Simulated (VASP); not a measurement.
A run of VASP 6.6.1:

Contents of INCAR:

```
SYSTEM = GeSe
PREC = Accurate
ENCUT = 500
EDIFF = 1E-6
ISMEAR = -1
SIGMA = 0.01
LREAL = .FALSE.
LASPH = .TRUE.
NELM = 120
ALGO = Normal
ISIF = 2
LWAVE = .FALSE.
LCHARG = .FALSE.
GGA = PE
NBANDS = 50
GGA_COMPAT = .FALSE.
```

The input KPOINTS:

```
regular mesh
0
G
  2 6 6
  0 0 0
```

Contents of POSCAR:

```
GeSe
1.0
   10.8495470196      0.0000000000      0.0000000000
    0.0000000000      3.8717385371      0.0000000000
    0.0000000000      0.0000000000      4.2977514011
Ge Se
4 4
Direct
    0.1217711474      0.7500000000      0.8948947664
    0.6217711474      0.7500000000      0.6051052336
    0.3782288526      0.2500000000      0.3948947664
    0.8782288526      0.2500000000      0.1051052336
    0.8556105001      0.7500000000      0.5037652895
    0.3556105001      0.7500000000     -0.0037652895
    0.6443894999      0.2500000000      1.0037652895
    0.1443894999      0.2500000000      0.4962347105
```

Potentials or basis: VASP PAW PBE potentials, release 64 (Ge_d, Se).

Command:

```bash
$ cat potpaw_PBE.64/Ge_d/POTCAR potpaw_PBE.64/Se/POTCAR > POTCAR
$ mpirun -np 1 vasp_std > vasp.out
```

Hardware: 1 thread of Oxide Virtual Turin-like Processor, on a shared host.

Q: How long does it take, and how much memory?

A: Wall time 5 min on 1 thread of Oxide Virtual Turin-like Processor, on a shared host, peak memory 0.33 GiB. Counts: scf iterations 13, k points 32.
